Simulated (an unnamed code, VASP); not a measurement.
**Al2Pt in VASP and in the unnamed code**

File INCAR:

```
SYSTEM = Al2Pt
PREC = Accurate ; ENCUT = 520
EDIFF = 1E-7 ; ISMEAR = 0
SIGMA = 0.15 ; LREAL = .False.
LASPH = .True. ; NELM = 100
ALGO = Fast ; ISIF = 2
LWAVE = .False. ; LCHARG = .False.
GGA = PE ; NBANDS = 34
```

The input KPOINTS:

```
regular mesh
0
Gamma
  13 13 5
  0 0 0
```

POSCAR

```
Al2Pt
1.0
    2.9732041201     -2.9732041201      0.0000000000
    2.9732041201      0.0000000000     -2.9732041201
   10.4062144204      3.7165051502      3.7165051502
Al Pt
6 3
Direct
    0.2604041667      0.2604041667      0.5416833333
    0.8437375000     -0.1562625000      0.2083500000
   -0.3229291667     -0.3229291667      0.8750166667
    0.6354041667      0.6354041667      0.0416833333
    0.4687375000      0.4687375000      0.7083500000
    0.0520708333      0.0520708333      0.3750166667
   -0.7187625000     -0.7187625000      0.9583500000
   -0.1354291667     -0.1354291667      0.6250166667
    0.4479041667      0.4479041667      0.2916833333
```

Input for the unnamed code:

```yaml
crystal:
  lattice:
    - [2.9732041201, -2.9732041201, 0.0]
    - [2.9732041201, 0.0, -2.9732041201]
    - [10.4062144204, 3.7165051502, 3.7165051502]
  atoms:
    - { symbol: Al, position: [0.2604041667, 0.2604041667, 0.5416833333] }
    - { symbol: Al, position: [0.8437375, -0.1562625, 0.20835] }
    - { symbol: Al, position: [-0.3229291667, -0.3229291667, 0.8750166667] }
    - { symbol: Al, position: [0.6354041667, 0.6354041667, 0.0416833333] }
    - { symbol: Al, position: [0.4687375, 0.4687375, 0.70835] }
    - { symbol: Al, position: [0.0520708333, 0.0520708333, 0.3750166667] }
    - { symbol: Pt, position: [-0.7187625, -0.7187625, 0.95835] }
    - { symbol: Pt, position: [-0.1354291667, -0.1354291667, 0.6250166667] }
    - { symbol: Pt, position: [0.4479041667, 0.4479041667, 0.2916833333] }
basis:
  ecutwfc: 420
kpoints:
  mp_grid: { grid: [13, 13, 5] }
hamiltonian:
  xc: pbe
scf:
  occupations: { method: gaussian, width: 0.15 }
output:
  forces: true
  stress: true
  eigenvalues: true
  write_density: true
  write_potential: true
  elf: true
  volumetric_format: npy
```

Alike in both runs: task single point; functional PBE; k mesh 13 × 13 × 5; occupations gaussian, width 0.15 eV; no spin polarisation.

|  | VASP | unnamed code |
| --- | --- | --- |
| version | VASP 6.6.1 | unnamed code |
| potentials or method | VASP PAW PBE potentials, release 64 (Al, Pt) | scalar-relativistic, plane waves, PAW |
| plane-wave cutoff (eV) | 520 | 420 |
| valence electrons in the cell | 48 | 72 |

```tsv
	VASP	unnamed code	unnamed code less VASP
gap on the k mesh at the Fermi level (eV)	none	none	-
pressure (GPa)	9.2	9.3	+0.14
traceless stress, the component that is largest in VASP (GPa)	9.50	9.52	+0.014
rms of the force components (eV/Å)	3.996	4.004	+0.0077
```

Atom by atom the forces differ by 0.008 eV/Å (rms over components). A gap of «none» marks a metal or a gap that the smearing closes. With one functional, cell and mesh, what is left measures potentials, basis and numerics. VASP's potentials hold 48 valence electrons a cell and the unnamed code's 72, so a difference there can come from the potentials and not from the codes.

Neither program's run includes spin-orbit coupling.

Cost of the runs:

|  | VASP | unnamed code |
| --- | --- | --- |
| wall time | not given | 100 s |
| run on | 1 core | 2 threads |
| processor | Intel Xeon Platinum 8275CL (Skylake/Cascade Lake) | Arm Neoverse V1 |
| launch command | `mpirun -np 1 vasp_std > vasp.out` | `dft run input.yaml --threads 2 --pin off --max-ram 5120MiB --backend cpu --events-out ev --progress --plain --runs-dir out` |

Each run was timed once on a host shared with other jobs, which can slow it. A run may also have computed things that aren't shown. The unnamed code was a development build. These times show the scale of the cost.
